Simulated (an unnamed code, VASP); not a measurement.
**HfS2: VASP beside the unnamed code**

```
Hf S
1.0
     3.73920    0.00000    0.00000
    -1.86960    3.23825    0.00000
     0.00000    0.00000    5.79018
Hf S
1 2
Direct
  0.00000 0.00000 0.00000
  0.33333 0.66667 0.23974
  0.66667 0.33333 0.76026
```

Change from the starting cell: epitaxial_xy strain +3.0%.

Alike in both runs: task single point; functional r2SCAN; k mesh 12 × 12 × 4; occupations fermi-dirac, width 0.02 eV; non-collinear spin, spin-orbit coupling.

|  | VASP | unnamed code |
| --- | --- | --- |
| version | VASP 6.6.1 | unnamed code |
| potentials or method | VASP PAW PBE potentials, release 64 (Hf_pv, S) | plane waves, PAW |
| plane-wave cutoff (eV) | 550 | 500 |
| valence electrons in the cell | 22 | 38 |

|  | VASP | unnamed code | unnamed code less VASP |
| --- | --- | --- | --- |
| pressure (GPa) | -3.0 | -2.4 | +0.58 |
| traceless stress, the component that is largest in VASP (GPa) | 3.36 | 3.25 | -0.113 |
| rms of the force components (eV/Å) | 0.054 | 0.022 | -0.0320 |

VASP's potentials were made for PBE, not for r2SCAN. Atom by atom the forces differ by 0.032 eV/Å (rms over components). With one functional, cell and mesh, what is left measures potentials, basis and numerics. VASP's potentials hold 22 valence electrons a cell and the unnamed code's 38, so a difference there can come from the potentials and not from the codes.

Run times:

|  | VASP | unnamed code |
| --- | --- | --- |
| wall time | not given | 7.2 s |
| run on | 1 core | 2 threads |
| processor | virtual AMD Turin | AMD EPYC 7R13 (Zen 3) |
| GPUs | none | 1 NVIDIA H100 GPU |
| launch command | `mpirun -np 1 vasp_ncl > vasp.out` | not recorded |

Each run was timed once on a host shared with other jobs, which can slow it. A time includes anything else that the run computed. The unnamed code was a development build.
